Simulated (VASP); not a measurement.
# WC4 (I4/mmm) in VASP: single point with PBE

Aim: the single point of WC4 with PBE.

All numbers are computed with VASP 6.6.1; they aren't measurements. Logs are shortened: lines on timing, memory, paths and dates and some standing lists are left out, and cuts for length are marked.

## Step 1: The cell of the first run

The structure is tetragonal, space group I4/mmm (No. 139). The conventional cell has a = 3.338 Å, b = 3.338 Å, c = 7.547 Å, α = 90.00°, β = 90.00°, γ = 90.00°. W (site symmetry 4/mmm) has 18 C at 2.45 to 3.10 Å within 3.2 Å. C (site symmetry 4mm) has 1 C at 1.34 Å within 1.8 Å. Within 2.7 Å of C (site symmetry -4m2) lie 8 C at 2.07 to 2.36 Å and 4 W at 2.52 Å.

The cell was generated, and may not be a known phase.

## Step 2: Single point, PBE

File INCAR:

```
ALGO = Normal
EDIFF = 1E-6
ENCUT = 600
GGA = PE
GGA_COMPAT = F
ISIF = 2
ISMEAR = 0
LASPH = T
LCHARG = F
LREAL = F
LWAVE = F
NBANDS = 23
NELM = 120
PREC = Accurate
SIGMA = 0.2
```

File KPOINTS:

```
k-points
0
Gamma
  6 6 6
```

File POSCAR:

```
WC4
1.0
   -1.6689905009      1.6689905009      3.7736072131
    1.6689905009     -1.6689905009      3.7736072131
    1.6689905009      1.6689905009     -3.7736072131
W C
1 4
Direct
    0.0000000000      0.0000000000      0.0000000000
    0.5887434521      0.5887434521      0.0000000000
    0.7500000000      0.2500000000      0.5000000000
    0.2500000000      0.7500000000      0.5000000000
    0.4112565479      0.4112565479      0.0000000000
```

Potentials or basis: VASP PAW PBE potentials, release 64 (W_sv, C).

Launch:

```sh
$ cat potpaw_PBE.64/W_sv/POTCAR potpaw_PBE.64/C/POTCAR > POTCAR
$ mpirun -np 1 vasp_std > vasp.out
```

OUTCAR:

```text
EDIFF = 1E-6
   ENCUT = 600
   GGA = PE
   ISIF = 2
   ISMEAR = 0
   LASPH = T
   LREAL = F
   NELM = 120
   PREC = Accurate

 ion  position               nearest neighbor table
   1  0.000  0.000  0.000-   2 2.45   2 2.45   2 2.45   5 2.45   2 2.45   5 2.45   5 2.45   5 2.45
                             4 2.52   4 2.52   3 2.52   3 2.52   3 2.52   4 2.52   4 2.52   3 2.52
   2  0.589  0.589  0.000-   5 1.34   3 2.07   4 2.07   3 2.07   4 2.07   1 2.45   1 2.45   1 2.45
                             1 2.45
   3  0.750  0.250  0.500-   5 2.07   2 2.07   5 2.07   2 2.07   1 2.52   1 2.52   1 2.52   1 2.52

   4  0.250  0.750  0.500-   5 2.07   2 2.07   5 2.07   2 2.07   1 2.52   1 2.52   1 2.52   1 2.52

   5  0.411  0.411  0.000-   2 1.34   4 2.07   3 2.07   3 2.07   4 2.07   1 2.45   1 2.45   1 2.45
                             1 2.45

  LATTYP: Found a body centered tetragonal cell.
 ALAT       =     3.3379810018
 C/A-ratio  =     2.2610117979

  Lattice vectors:

 A1 = (  -1.6689905009,   1.6689905009,   3.7736072131)
 A2 = (   1.6689905009,  -1.6689905009,   3.7736072131)
 A3 = (   1.6689905009,   1.6689905009,  -3.7736072131)

Analysis of symmetry for initial positions (statically):
=====================================================================
 Subroutine PRICEL returns:
 Original cell was already a primitive cell.

 Routine SETGRP: Setting up the symmetry group for a
 body centered tetragonal supercell.

 Subroutine GETGRP returns: Found 16 space group operations
 (whereof 16 operations were pure point group operations)
 out of a pool of 16 trial point group operations.

The static configuration has the point symmetry D_4h.

Analysis of symmetry for dynamics (positions and initial velocities):
=====================================================================
 Subroutine PRICEL returns:
 Original cell was already a primitive cell.

 Routine SETGRP: Setting up the symmetry group for a
 body centered tetragonal supercell.

 Subroutine GETGRP returns: Found 16 space group operations
 (whereof 16 operations were pure point group operations)
 out of a pool of 16 trial point group operations.

The dynamic configuration has the point symmetry D_4h.

 Subroutine INISYM returns: Found 16 space group operations
 (whereof 16 operations are pure point group operations),
 and found     1 'primitive' translations

----------------------------------------------------------------------------------------

                                     Primitive cell

  volume of cell :      42.0460

  direct lattice vectors                    reciprocal lattice vectors
    -1.668990501  1.668990501  3.773607213     0.000000000  0.299582292  0.132499217
     1.668990501 -1.668990501  3.773607213     0.299582292  0.000000000  0.132499217
     1.668990501  1.668990501 -3.773607213     0.299582292  0.299582292  0.000000000

  length of vectors
     4.450974049  4.450974049  4.450974049     0.327575323  0.327575323  0.423673341

  position of ions in fractional coordinates (direct lattice)
     0.000000000  0.000000000  0.000000000
     0.588743452  0.588743452  0.000000000
     0.750000000  0.250000000  0.500000000
     0.250000000  0.750000000  0.500000000
     0.411256548  0.411256548  0.000000000

  ion indices of the primitive-cell ions
   primitive index   ion index
                 1           1
                 2           2
                 3           3
                 4           4
                 5           5

----------------------------------------------------------------------------------------

 KPOINTS: k-points

Automatic generation of k-mesh.
 Grid dimensions read from file:
 generate k-points for:    6    6    6

 Generating k-lattice:

  Cartesian coordinates                     Fractional coordinates (reciprocal lattice)
     0.000000000  0.049930382  0.022083203     0.166666667 -0.000000000  0.000000000
     0.049930382  0.000000000  0.022083203    -0.000000000  0.166666667  0.000000000
     0.049930382  0.049930382  0.000000000     0.000000000  0.000000000  0.166666667

  Length of vectors
     0.054595887  0.054595887  0.070612223

  Shift w.r.t. Gamma in fractional coordinates (k-lattice)
     0.000000000  0.000000000  0.000000000

 Subroutine IBZKPT returns following result:
 ===========================================

 Found     30 irreducible k-points:

 Following reciprocal coordinates:
            Coordinates               Weight
  0.000000  0.000000  0.000000      1.000000
  0.166667  0.000000  0.000000      8.000000
  0.333333  0.000000  0.000000      8.000000
  0.500000  0.000000  0.000000      4.000000
  0.166667  0.166667  0.000000      8.000000
  0.333333  0.166667  0.000000     16.000000
[... 16 lines left out ...]
 -0.333333 -0.333333  0.166667      8.000000
 -0.166667 -0.333333  0.166667      8.000000
 [... further k-points ...]
   k-points           NKPTS =     30   k-points in BZ     NKDIM =     30   number of bands    NBANDS=     23
   number of dos      NEDOS =    301   number of ions     NIONS =      5
   total plane-waves  NPLWV =  46656
   dimension x,y,z NGX =    36 NGY =   36 NGZ =   36
   dimension x,y,z NGXF=    72 NGYF=   72 NGZF=   72
   ions per type =               1   4
   NGX,Y,Z   is equivalent  to a cutoff of  13.45, 13.45, 13.45 a.u.
   NGXF,Y,Z  is equivalent  to a cutoff of  26.89, 26.89, 26.89 a.u.
 SYSTEM =  unknown system
   PREC   = accura    normal or accurate (medium, high low for compatibility)
   ISTART =      0    job   : 0-new  1-cont  2-samecut
   ICHARG =      2    charge: 1-file 2-atom 10-const
   ISPIN  =      1    spin polarized calculation?
   LNONCOLLINEAR =      F non collinear calculations
   LSORBIT =      F    spin-orbit coupling
   LASPH  =      T    aspherical Exc in radial PAW
   ENCUT  =  600.0 eV  44.10 Ry    6.64 a.u.   8.89  8.89  8.89*2*pi/ulx,y,z
   NELM   =    120;   NELMIN=  2; NELMDL= -5     # of ELM steps
   EDIFF  = 0.1E-05   stopping-criterion for ELM
   LREAL  =      F    real-space projection
   EDIFFG = 0.1E-04   stopping-criterion for IOM
   NSW    =      0    number of steps for IOM
   IBRION =     -1    ionic relax: 0-MD 1-quasi-New 2-CG
   NFREE  =      0    steps in history (QN), initial steepest desc. (CG)
   ISIF   =      2    stress and relaxation
   ISYM   =      2    0-nonsym 1-usesym 2-fastsym
   POTIM  = 0.5000    time-step for ionic-motion
   TEBEG  =    0.0;   TEEND  =   0.0 temperature during run
   PSTRESS=    0.0 pullay stress
   NELECT =      30.0000    total number of electrons
   NUPDOWN=      -1.0000    fix difference up-down
   EMIN   =  10.00;   EMAX   =-10.00  energy-range for DOS
   EFERMI =   0.00;   METHOD = LEGACY
   ISMEAR =     0;   SIGMA  =   0.20  broadening in eV -4-tet -1-fermi 0-gaus
   EFERMI_NEDOS =   21; number of points for ismear=-14 and -15
   IALGO  =     38    algorithm
   IMIX   =      4    mixing-type and parameters
     AMIX     =   0.40;   BMIX     =  1.00
     AMIX_MAG =   1.60;   BMIX_MAG =  1.00
  volume/ion in A,a.u.               =       8.41        56.75
  Fermi-wavevector in a.u.,A,eV,Ry     =   1.462875  2.764432 29.116498  2.140002
  Thomas-Fermi vector in A             =   2.579036
   LORBIT       =      0    0 simple, 1 ext, 2 COOP (PROOUT), +10 PAW based schemes
   GGA     = PE    functional components
   LHFCALC =     F    Hartree Fock is set to
   AEXX    =    0.0000 exact exchange contribution
   IVDW    =     0    specifies the selected vdW correction
   LEPSILON=     F    determine dielectric tensor
   LRPA    =     F    only Hartree local field effects (RPA)
 non-spin polarized calculation
 Gauss-broadening in eV      SIGMA  =   0.20
  energy-cutoff  :      600.00
  volume of cell :       42.05
 maximum number of plane-waves:      1424
   NGX = 17   NGY = 17   NGZ = 17

 number of electron      30.0000000 magnetization

 Free energy of the ion-electron system (eV)
  ---------------------------------------------------
  ext. energy  EPLUGINS =         0.00000000
  ---------------------------------------------------
  free energy    TOTEN  =       -34.87782867 eV

  energy without entropy =      -34.82024489  energy(sigma->0) =      -34.84903678

 E-fermi :  10.3511     XC(G=0): -13.2497

 val. band max:       10.3369819470   @ k =  -0.1667   0.5000   0.1667
 cond. band min:      10.3511406685   @ k =   0.3333   0.0000   0.0000
 fundamental gap:      0.0141587215
 Fermi energy:        10.3510704014

 k-point     1 :       0.0000    0.0000    0.0000
  band No.  band energies     occupation
      1     -64.8522      2.00000
      2     -29.0863      2.00000
      3     -29.0863      2.00000
      4     -28.8926      2.00000
      5      -8.6055      2.00000
      6      -2.8867      2.00000
[... 15 lines left out ...]
     22      14.0821      0.00000
     23      15.5056      0.00000

 k-point     2 :       0.1667    0.0000    0.0000
  band No.  band energies     occupation
      1     -64.8511      2.00000
      2     -29.1252      2.00000
      3     -29.0823      2.00000
      4     -28.8907      2.00000
      5      -8.2426      2.00000
      6      -2.9913      2.00000
[... 15 lines left out ...]
     22      14.0978      0.00000
     23      15.7790      0.00000

 k-point     3 :       0.3333    0.0000    0.0000
  band No.  band energies     occupation
      1     -64.8489      2.00000
      2     -29.2019      2.00000
      3     -29.0743      2.00000
      4     -28.8867      2.00000
      5      -7.3104      2.00000
      6      -3.4053      2.00000
[... 15 lines left out ...]
     22      14.8587      0.00000
     23      15.5038      0.00000

 k-point     4 :       0.5000    0.0000    0.0000
  band No.  band energies     occupation
      1     -64.8478      2.00000
      2     -29.2398      2.00000
      3     -29.0703      2.00000
      4     -28.8847      2.00000
      5      -6.5989      2.00000
      6      -3.9342      2.00000
[... 15 lines left out ...]
     22      15.1892      0.00000
     23      15.5095      0.00000

 k-point     5 :       0.1667    0.1667    0.0000
  band No.  band energies     occupation
      1     -64.8500      2.00000
      2     -29.1229      2.00000
      3     -29.1186      2.00000
      4     -28.8899      2.00000
      5      -7.8247      2.00000
      6      -3.3927      2.00000
[... 15 lines left out ...]
     22      14.0499      0.00000
     23      15.1514      0.00000

 k-point     6 :       0.3333    0.1667    0.0000
  band No.  band energies     occupation
      1     -64.8478      2.00000
      2     -29.1964      2.00000
      3     -29.1114      2.00000
      4     -28.8849      2.00000
      5      -6.9992      2.00000
      6      -3.6766      2.00000
[... 15 lines left out ...]
     22      14.7562      0.00000
     23      15.7247      0.00000

 k-point     7 :       0.5000    0.1667   -0.0000
  band No.  band energies     occupation
      1     -64.8468      2.00000
      2     -29.2334      2.00000
      3     -29.1066      2.00000
      4     -28.8806      2.00000
      5      -6.6162      2.00000
      6      -3.5220      2.00000
[... 353 lines left out ...]
     22      15.0283      0.00000
     23      15.1349      0.00000

 k-point    21 :      -0.3333    0.5000    0.1667
  band No.  band energies     occupation
      1     -64.8478      2.00000
      2     -29.1967      2.00000
      3     -29.1119      2.00000
      4     -28.8885      2.00000
      5      -6.6518      2.00000
      6      -4.2375      2.00000
[... 15 lines left out ...]
     22      15.0266      0.00000
     23      15.6260      0.00000

 k-point    22 :      -0.1667    0.5000    0.1667
  band No.  band energies     occupation
      1     -64.8489      2.00000
      2     -29.2025      2.00000
      3     -29.0749      2.00000
      4     -28.8915      2.00000
      5      -6.8968      2.00000
      6      -4.2117      2.00000
[... 15 lines left out ...]
     22      14.7915      0.00000
     23      15.8857      0.00000

 k-point    23 :      -0.3333   -0.3333    0.1667
  band No.  band energies     occupation
      1     -64.8499      2.00000
      2     -29.1233      2.00000
      3     -29.1200      2.00000
      4     -28.8971      2.00000
      5      -7.3215      2.00000
      6      -4.4641      2.00000
[... 15 lines left out ...]
     22      13.9754      0.00000
     23      15.4989      0.00000

 k-point    24 :      -0.1667   -0.3333    0.1667
  band No.  band energies     occupation
      1     -64.8510      2.00000
      2     -29.1260      2.00000
      3     -29.0832      2.00000
      4     -28.8979      2.00000
      5      -7.8472      2.00000
      6      -4.0782      2.00000
[... 15 lines left out ...]
     22      14.0453      0.00000
     23      15.8987      0.00000

 [... further k-points ...]
[... 5 lines left out ...]
  --------------------------------------------------------------------------------------
  -------------------------------------------------------------------------------------
  Total       -0.0054280     -0.0054280      0.0589499      0.0000000      0.0000000      0.0000000
  in kB       -0.2068373     -0.2068373      2.2463075      0.0000000      0.0000000      0.0000000
  external PRESSURE =       0.6108776 kB  Pullay stress =       0.0000000 kB

 VOLUME and BASIS-vectors are now :
 -----------------------------------------------------------------------------
  energy-cutoff  :      600.00
  volume of cell :       42.05
      direct lattice vectors                 reciprocal lattice vectors
    -1.668990501  1.668990501  3.773607213     0.000000000  0.299582292  0.132499217
     1.668990501 -1.668990501  3.773607213     0.299582292  0.000000000  0.132499217
     1.668990501  1.668990501 -3.773607213     0.299582292  0.299582292  0.000000000

 POSITION                                       TOTAL-FORCE (eV/Angst)
 -----------------------------------------------------------------------------------
      0.00000      0.00000      0.00000         0.000000      0.000000     -0.000000
      0.00000      0.00000      4.44337        -0.000000     -0.000000      0.113877
     -0.00000      1.66899      1.88680         0.000000      0.000000     -0.000000
      1.66899     -0.00000      1.88680         0.000000      0.000000     -0.000000
      0.00000      0.00000      3.10384         0.000000      0.000000     -0.113877
 -----------------------------------------------------------------------------------
    total drift:                               -0.000000      0.000000      0.000000

  FREE ENERGIE OF THE ION-ELECTRON SYSTEM (eV)
  ---------------------------------------------------
  free  energy   TOTEN  =       -34.8778286748 eV

  energy  without entropy=      -34.8202448859  energy(sigma->0) =      -34.84903678
```

Run time: 66 s. Hardware: 1 thread of Intel Xeon (Emerald Rapids), shared host; peak memory 0.22 GiB.

What came out:

```yaml
Free_energy: -34.8778 eV
Pressure: 0.1 GPa
Largest_force: 0.114 eV/Å
Band_gap_on_the_k_mesh: zero (bands 15 and 16 overlap by 1.72 eV)
```

Forces in eV/Å, atoms in the order of the input:
```
W    0.000  0.000  0.000
C    0.000  0.000  0.114
C    0.000  0.000  0.000
C    0.000  0.000  0.000
C    0.000  0.000 -0.114
```

Stress tensor (GPa, compression positive):
```
-0.02  0.00  0.00
 0.00 -0.02  0.00
 0.00  0.00  0.22
```

Levels at points of the mesh, in eV from the Fermi level:
```tsv
k point	band 13	band 14	band 15	band 16	band 17	band 18
(0.00, 0.00, 0.00)	-5.22	-0.66	-0.37	0.29	1.61	2.65
(0.50, 0.00, 0.00)	-3.11	-2.62	-2.22	-0.05	1.92	2.51
(0.50, 0.50, 0.00)	-0.97	-0.41	0.88	1.40	1.41	1.79
(0.50, 0.50, 0.50)	-1.93	-1.07	-0.69	-0.63	-0.54	-0.32
```

Caveat: spin-orbit coupling is left out, which moves the levels of the heavy elements.
